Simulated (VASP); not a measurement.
# TiS2 (P3m1) in VASP: relaxation of cell and atoms with PBE+D3(BJ)

Aim: the relaxation of cell and atoms of TiS2 with PBE+D3(BJ).

Program: VASP 6.6.1. These are calculated values, not measurements. Logs are shortened: lines on timing, memory, paths and dates and some standing lists are left out, and cuts for length are marked.

### 1 The cell of the first run

It takes space group P3m1 (No. 156, trigonal). Conventional cell: a = 3.426 Å, b = 3.426 Å, c = 18.052 Å, α = 90.00°, β = 90.00°, γ = 120.00°. Ti (site symmetry 3m) has 6 S at 2.42 Å within 3.2 Å. Ti (site symmetry 3m) has 6 S at 2.42 to 2.43 Å within 3.2 Å. Within 3.2 Å of Ti (site symmetry 3m) lie 6 S at 2.42 to 2.43 Å. Within 3.2 Å of S (site symmetry 3m) lie 3 Ti at 2.42 Å. S (site symmetry 3m) has 3 Ti at 2.42 Å within 3.2 Å. S (site symmetry 3m) has 3 Ti at 2.43 Å within 3.2 Å. Within 3.2 Å of S (site symmetry 3m) lie 3 Ti at 2.43 Å. S (site symmetry 3m) has 3 Ti at 2.42 Å within 3.2 Å.

### 2 Relaxation of cell and atoms, PBE+D3(BJ)

The input, INCAR:

```
SYSTEM = TiS2
PREC     = Accurate       ! precision mode
ENCUT    = 500            ! plane-wave cutoff, eV
EDIFF    = 1E-7           ! SCF threshold, eV
ISMEAR   = 0              ! smearing method
SIGMA    = 0.01           ! smearing width, eV
LREAL    = .FALSE.        ! projectors in reciprocal space
LASPH    = .TRUE.         ! aspherical terms in the spheres
NELM     = 120            ! most SCF steps
ALGO     = Normal         ! electronic algorithm
ISIF     = 3              ! what is computed and relaxed
LWAVE    = .FALSE.        ! write WAVECAR
LCHARG   = .FALSE.        ! write CHGCAR
GGA      = PE             ! functional
IVDW     = 12             ! dispersion correction
IBRION   = 2              ! ionic algorithm
NSW      = 100            ! ionic steps
EDIFFG   = -0.005         ! ionic threshold
GGA_COMPAT= .FALSE.      
NELMIN   = 4
```

The input, KPOINTS:

```
regular mesh
0
G
  12 12 2
  0 0 0
```

The input, POSCAR:

```
TiS2
1.0
    3.4257416928      0.0000000000      0.0000000000
   -1.7128708464      2.9667793328      0.0000000000
    0.0000000000      0.0000000000     18.0517644910
Ti S
3 6
Direct
    0.3333333300      0.6666666700      0.4997876100
    0.3333333300      0.6666666700      0.8370816300
    0.3333333300      0.6666666700      0.1631408900
    0.6666666700      0.3333333300      0.5774550400
    0.6666666700      0.3333333300      0.9146824800
    0.6666666700      0.3333333300      0.2408794600
    0.0000000000      0.0000000000      0.7592838100
    0.0000000000      0.0000000000      0.0855946800
    0.0000000000      0.0000000000      0.4220943900
```

Potentials or basis: VASP PAW PBE potentials, release 64 (Ti_sv, S).

On the command line:

```sh
cat potpaw_PBE.64/Ti_sv/POTCAR potpaw_PBE.64/S/POTCAR > POTCAR
mpirun -np 1 vasp_std > vasp.out
```

OUTCAR:

```text
SYSTEM = TiS2
   PREC = Accurate
   ENCUT = 500
   EDIFF = 1E-7
   ISMEAR = 0
   LREAL = .FALSE.
   LASPH = .TRUE.
   NELM = 120
   ISIF = 3
   GGA = PE
   IVDW = 12
   IBRION = 2
   NSW = 100
   EDIFFG = -0.005
   NELMIN = 4
 IVDW          = 12

 ion  position               nearest neighbor table
   1  0.333  0.667  0.500-   4 2.42   4 2.42   4 2.42   9 2.42   9 2.42   9 2.42
   2  0.333  0.667  0.837-   5 2.42   5 2.42   5 2.42   7 2.43   7 2.43   7 2.43
   3  0.333  0.667  0.163-   8 2.42   8 2.42   8 2.42   6 2.43   6 2.43   6 2.43
   4  0.667  0.333  0.577-   1 2.42   1 2.42   1 2.42
   5  0.667  0.333  0.915-   2 2.42   2 2.42   2 2.42
   6  0.667  0.333  0.241-   3 2.43   3 2.43   3 2.43
   7  0.000  0.000  0.759-   2 2.43   2 2.43   2 2.43
   8  0.000  0.000  0.086-   3 2.42   3 2.42   3 2.42
   9  0.000  0.000  0.422-   1 2.42   1 2.42   1 2.42

  LATTYP: Found a hexagonal cell.
 ALAT       =     3.4257416928
 C/A-ratio  =     5.2694470599

  Lattice vectors:

 A1 = (   3.4257416928,   0.0000000000,   0.0000000000)
 A2 = (  -1.7128708464,   2.9667793328,   0.0000000000)
 A3 = (   0.0000000000,   0.0000000000,  18.0517644910)

Analysis of symmetry for initial positions (statically):
=====================================================================
 Subroutine PRICEL returns:
 Original cell was already a primitive cell.

 Routine SETGRP: Setting up the symmetry group for a
 hexagonal supercell.

 Subroutine GETGRP returns: Found  6 space group operations
 (whereof  6 operations were pure point group operations)
 out of a pool of 24 trial point group operations.

The static configuration has the point symmetry C_3v.

Analysis of symmetry for dynamics (positions and initial velocities):
=====================================================================
 Subroutine PRICEL returns:
 Original cell was already a primitive cell.

 Routine SETGRP: Setting up the symmetry group for a
 hexagonal supercell.

 Subroutine GETGRP returns: Found  6 space group operations
 (whereof  6 operations were pure point group operations)
 out of a pool of 24 trial point group operations.

The dynamic configuration has the point symmetry C_3v.

 Subroutine INISYM returns: Found  6 space group operations
 (whereof  6 operations are pure point group operations),
 and found     1 'primitive' translations

----------------------------------------------------------------------------------------

                                     Primitive cell

  volume of cell :     183.4677

  direct lattice vectors                    reciprocal lattice vectors
     3.425741693  0.000000000  0.000000000     0.291907590  0.168532925  0.000000000
    -1.712870846  2.966779333  0.000000000     0.000000000  0.337065851  0.000000000
     0.000000000  0.000000000 18.051764491     0.000000000  0.000000000  0.055396247

  length of vectors
     3.425741693  3.425741693 18.051764491     0.337065851  0.337065851  0.055396247

  position of ions in fractional coordinates (direct lattice)
     0.333333330  0.666666670  0.499787610
     0.333333330  0.666666670  0.837081630
     0.333333330  0.666666670  0.163140890
     0.666666670  0.333333330  0.577455040
     0.666666670  0.333333330  0.914682480
     0.666666670  0.333333330  0.240879460
     0.000000000  0.000000000  0.759283810
     0.000000000  0.000000000  0.085594680
     0.000000000  0.000000000  0.422094390

  ion indices of the primitive-cell ions
   primitive index   ion index
                 1           1
                 2           2
                 3           3
                 4           4
                 5           5
                 6           6
                 7           7
                 8           8
                 9           9

----------------------------------------------------------------------------------------

 KPOINTS: regular mesh

Automatic generation of k-mesh.
 Grid dimensions read from file:
 generate k-points for:   12   12    2

 Generating k-lattice:

  Cartesian coordinates                     Fractional coordinates (reciprocal lattice)
     0.024325632  0.014044410  0.000000000     0.083333333  0.000000000  0.000000000
     0.000000000  0.028088821  0.000000000     0.000000000  0.083333333  0.000000000
     0.000000000  0.000000000  0.027698123     0.000000000  0.000000000  0.500000000

  Length of vectors
     0.028088821  0.028088821  0.027698123

  Shift w.r.t. Gamma in fractional coordinates (k-lattice)
     0.000000000  0.000000000  0.000000000

 Subroutine IBZKPT returns following result:
 ===========================================

 Found     38 irreducible k-points:

 Following reciprocal coordinates:
            Coordinates               Weight
  0.000000  0.000000  0.000000      1.000000
  0.083333  0.000000  0.000000      6.000000
  0.166667  0.000000  0.000000      6.000000
  0.250000  0.000000  0.000000      6.000000
  0.333333  0.000000  0.000000      6.000000
  0.416667  0.000000  0.000000      6.000000
[... 16 lines left out ...]
  0.250000  0.000000  0.500000      6.000000
  0.333333  0.000000  0.500000      6.000000
 [... further k-points ...]
   k-points           NKPTS =     38   k-points in BZ     NKDIM =     38   number of bands    NBANDS=     43
   number of dos      NEDOS =    301   number of ions     NIONS =      9
   total plane-waves  NPLWV = 109760
   dimension x,y,z NGX =    28 NGY =   28 NGZ =  140
   dimension x,y,z NGXF=    56 NGYF=   56 NGZF=  280
   ions per type =               3   6
   NGX,Y,Z   is equivalent  to a cutoff of  13.59, 13.59, 12.89 a.u.
   NGXF,Y,Z  is equivalent  to a cutoff of  27.18, 27.18, 25.79 a.u.
 SYSTEM =  TiS2
   PREC   = accura    normal or accurate (medium, high low for compatibility)
   ISTART =      0    job   : 0-new  1-cont  2-samecut
   ICHARG =      2    charge: 1-file 2-atom 10-const
   ISPIN  =      1    spin polarized calculation?
   LNONCOLLINEAR =      F non collinear calculations
   LSORBIT =      F    spin-orbit coupling
   LASPH  =      T    aspherical Exc in radial PAW
   ENCUT  =  500.0 eV  36.75 Ry    6.06 a.u.   6.25  6.25 32.91*2*pi/ulx,y,z
   NELM   =    120;   NELMIN=  4; NELMDL= -5     # of ELM steps
   EDIFF  = 0.1E-06   stopping-criterion for ELM
   LREAL  =      F    real-space projection
   EDIFFG = -.5E-02   stopping-criterion for IOM
   NSW    =    100    number of steps for IOM
   IBRION =      2    ionic relax: 0-MD 1-quasi-New 2-CG
   NFREE  =      1    steps in history (QN), initial steepest desc. (CG)
   ISIF   =      3    stress and relaxation
   ISYM   =      2    0-nonsym 1-usesym 2-fastsym
   POTIM  = 0.5000    time-step for ionic-motion
   TEBEG  =    0.0;   TEEND  =   0.0 temperature during run
   PSTRESS=    0.0 pullay stress
   NELECT =      72.0000    total number of electrons
   NUPDOWN=      -1.0000    fix difference up-down
   EMIN   =  10.00;   EMAX   =-10.00  energy-range for DOS
   EFERMI =   0.00;   METHOD = LEGACY
   ISMEAR =     0;   SIGMA  =   0.01  broadening in eV -4-tet -1-fermi 0-gaus
   EFERMI_NEDOS =   21; number of points for ismear=-14 and -15
   IALGO  =     38    algorithm
   IMIX   =      4    mixing-type and parameters
     AMIX     =   0.40;   BMIX     =  1.00
     AMIX_MAG =   1.60;   BMIX_MAG =  1.00
  volume/ion in A,a.u.               =      20.39       137.57
  Fermi-wavevector in a.u.,A,eV,Ry     =   1.198577  2.264982 19.545940  1.436586
  Thomas-Fermi vector in A             =   2.334462
   LORBIT       =      0    0 simple, 1 ext, 2 COOP (PROOUT), +10 PAW based schemes
   GGA     = PE    functional components
   LHFCALC =     F    Hartree Fock is set to
   AEXX    =    0.0000 exact exchange contribution
   IVDW    =    12    specifies the selected vdW correction
   LEPSILON=     F    determine dielectric tensor
   LRPA    =     F    only Hartree local field effects (RPA)
 conjugate gradient relaxation of ions
 non-spin polarized calculation
 Gauss-broadening in eV      SIGMA  =   0.01
  energy-cutoff  :      500.00
  volume of cell :      183.47
 maximum number of plane-waves:      4685
 NGX is ok and might be reduce to    28
   NGX = 13   NGY = 13   NGZ = 65

--------------------------------------- Ionic step        1  -------------------------------------------

 number of electron      72.0000003 magnetization

 Free energy of the ion-electron system (eV)
  ---------------------------------------------------
  ext. energy  EPLUGINS =         0.00000000
  ---------------------------------------------------
  free energy    TOTEN  =       -59.86207497 eV

  energy without entropy =      -59.86197706  energy(sigma->0) =      -59.86202601

------------------------ aborting loop because EDIFF is reached ----------------------------------------

 Edisp (eV)   -3.23162

 E8    (eV) :    -1.3088
[... 126 lines left out ...]
  FREE ENERGIE OF THE ION-ELECTRON SYSTEM (eV)
  ---------------------------------------------------
  free  energy   TOTEN  =       -63.1437540209 eV

  energy  without entropy=      -63.1435674350  energy(sigma->0) =      -63.14366073

 E-fermi :   5.2607     XC(G=0):  -9.9733

 val. band max:        5.2470722702   @ k =   0.4167   0.0000   0.0000
 cond. band min:       5.2623012829   @ k =   0.5000   0.0000   0.0000
 fundamental gap:      0.0152290126
 Fermi energy:         5.2607095160

 k-point     1 :       0.0000    0.0000    0.0000
  band No.  band energies     occupation
      1     -52.2585      2.00000
      2     -52.2459      2.00000
      3     -52.2449      2.00000
      4     -28.4938      2.00000
      5     -28.4816      2.00000
      6     -28.4804      2.00000
[... 1093 lines left out ...]
     42       7.0096      0.00000
     43       7.1313      0.00000

 [... further k-points ...]

[... ionic steps 4 to 27 ...]

--------------------------------------- Ionic step       28  -------------------------------------------

 number of electron      72.0000000 magnetization

------------------------ aborting loop because EDIFF is reached ----------------------------------------
[... 89 lines left out ...]
--------------------------------------- Ionic step       30  -------------------------------------------

 number of electron      72.0000000 magnetization

 Free energy of the ion-electron system (eV)
  ---------------------------------------------------
  ext. energy  EPLUGINS =         0.00000000
  ---------------------------------------------------
  free energy    TOTEN  =       -59.63367792 eV

  energy without entropy =      -59.63355995  energy(sigma->0) =      -59.63361894

 E-fermi :   6.1432     XC(G=0): -10.4442

 val. band max:        6.1397840702   @ k =   0.4167   0.0000   0.5000
 cond. band min:       6.1708242741   @ k =   0.5000   0.0000   0.0000
 fundamental gap:      0.0310402039
 Fermi energy:         6.1432306128

 k-point     1 :       0.0000    0.0000    0.0000
  band No.  band energies     occupation
      1     -51.3851      2.00000
      2     -51.3850      2.00000
      3     -51.3849      2.00000
      4     -27.6204      2.00000
      5     -27.6204      2.00000
      6     -27.6202      2.00000
[... 1093 lines left out ...]
     42       7.8677      0.00000
     43       7.9494      0.00000

 [... further k-points ...]

------------------------ aborting loop because EDIFF is reached ----------------------------------------

 Edisp (eV)   -3.69268

 E8    (eV) :    -1.4970
[... 32 lines left out ...]
  FREE ENERGIE OF THE ION-ELECTRON SYSTEM (eV)
  ---------------------------------------------------
  free  energy   TOTEN  =       -63.3263602872 eV

  energy  without entropy=      -63.3262423198  energy(sigma->0) =      -63.32630130

 reached required accuracy - stopping structural energy minimisation
```

It took 1.9 h on 1 thread of AMD EPYC 9R45 (Zen 5), shared host; peak memory 0.46 GiB.

What came out:

```
Free energy                           : -63.3264 eV
Relaxed volume                        : 17.98 Å³/atom
Relaxed cell                          : a = 3.358 Å, b = 3.358 Å, c = 16.566 Å, α = 90.00°, β = 90.00°, γ = 120.00°
Space group after relaxing (to 0.1 Å) : P-3m1 (No. 164)
Energy gained by relaxing             : 25.9 meV/atom
Ionic steps                           : 30
Pressure after relaxing               : 0.0 GPa
Largest force after relaxing          : 0.004 eV/Å
Band gap on the k mesh                : zero (bands 36 and 37 overlap by 0.30 eV)
Dispersion energy per atom            : -0.410 eV
```

Forces on the atoms (eV/Å):
```
Ti   0.000  0.000  0.001
Ti   0.000  0.000  0.003
Ti   0.000  0.000 -0.003
S    0.000  0.000  0.003
S    0.000  0.000  0.003
S    0.000  0.000  0.003
S    0.000  0.000 -0.003
S    0.000  0.000 -0.004
S    0.000  0.000 -0.003
```

The path:
| step | energy change (eV) | largest force (eV/Å) | pressure (GPa) | volume (Å³) |
| --- | --- | --- | --- | --- |
| 1 | 0.0000 | 0.1366 | -2.34 | 183.47 |
| 2 | -0.0452 | 0.5485 | 1.35 | 175.68 |
| 3 | -0.0501 | 0.4443 | 0.43 | 177.48 |
| 4 | -0.0941 | 0.2602 | 0.08 | 175.37 |
| 5 | -0.1053 | 0.1169 | -0.13 | 173.85 |
| 6 | -0.1309 | 0.0873 | -0.36 | 172.67 |
| 7 | -0.1890 | 0.0770 | -0.92 | 169.07 |
| 8 | -0.1852 | 0.2318 | -1.31 | 161.59 |
| 9 | -0.2105 | 0.1324 | -1.03 | 166.35 |
| 10 | -0.2136 | 0.1737 | -1.19 | 164.24 |
| 11 | -0.2147 | 0.1564 | -1.13 | 165.12 |
| 12 | -0.2196 | 0.1757 | 0.87 | 160.60 |
| 13 | -0.2232 | 0.0934 | 0.06 | 162.36 |
| 14 | -0.2265 | 0.0631 | -0.01 | 161.92 |
| 15 | -0.2268 | 0.0772 | -0.05 | 161.74 |
| 16 | -0.2275 | 0.0422 | 0.06 | 161.52 |
| 17 | -0.2277 | 0.0805 | 0.16 | 161.33 |
| 18 | -0.2281 | 0.0837 | 0.10 | 161.40 |
| 19 | -0.2290 | 0.0933 | -0.09 | 161.61 |
| 20 | -0.2287 | 0.1175 | -0.46 | 162.04 |
| 21 | -0.2292 | 0.1012 | -0.24 | 161.78 |
| 22 | -0.2296 | 0.0933 | -0.21 | 161.76 |
| 23 | -0.2306 | 0.0707 | -0.14 | 161.69 |
| 24 | -0.2318 | 0.0281 | 0.02 | 161.56 |
| 25 | -0.2317 | 0.0698 | 0.33 | 161.30 |
| 26 | -0.2322 | 0.0277 | 0.17 | 161.44 |
| 27 | -0.2324 | 0.0210 | 0.08 | 161.59 |
| 28 | -0.2326 | 0.0202 | -0.06 | 161.83 |
| 29 | -0.2327 | 0.0073 | -0.02 | 161.80 |
| 30 | -0.2327 | 0.0038 | -0.01 | 161.78 |

Final structure:
```yaml
crystal:
  lattice:
    - [3.35812, 0.00000, 0.00000]
    - [-1.67906, 2.90822, 0.00000]
    - [0.00000, 0.00000, 16.56571]
  atoms:
    - { symbol: Ti, position: [0.33333, 0.66667, 0.49997] }
    - { symbol: Ti, position: [0.33333, 0.66667, 0.83325] }
    - { symbol: Ti, position: [0.33333, 0.66667, 0.16678] }
    - { symbol: S, position: [0.66667, 0.33333, 0.58624] }
    - { symbol: S, position: [0.66667, 0.33333, 0.91954] }
    - { symbol: S, position: [0.66667, 0.33333, 0.25305] }
    - { symbol: S, position: [0.00000, 0.00000, 0.74698] }
    - { symbol: S, position: [0.00000, 0.00000, 0.08049] }
    - { symbol: S, position: [0.00000, 0.00000, 0.41369] }
```
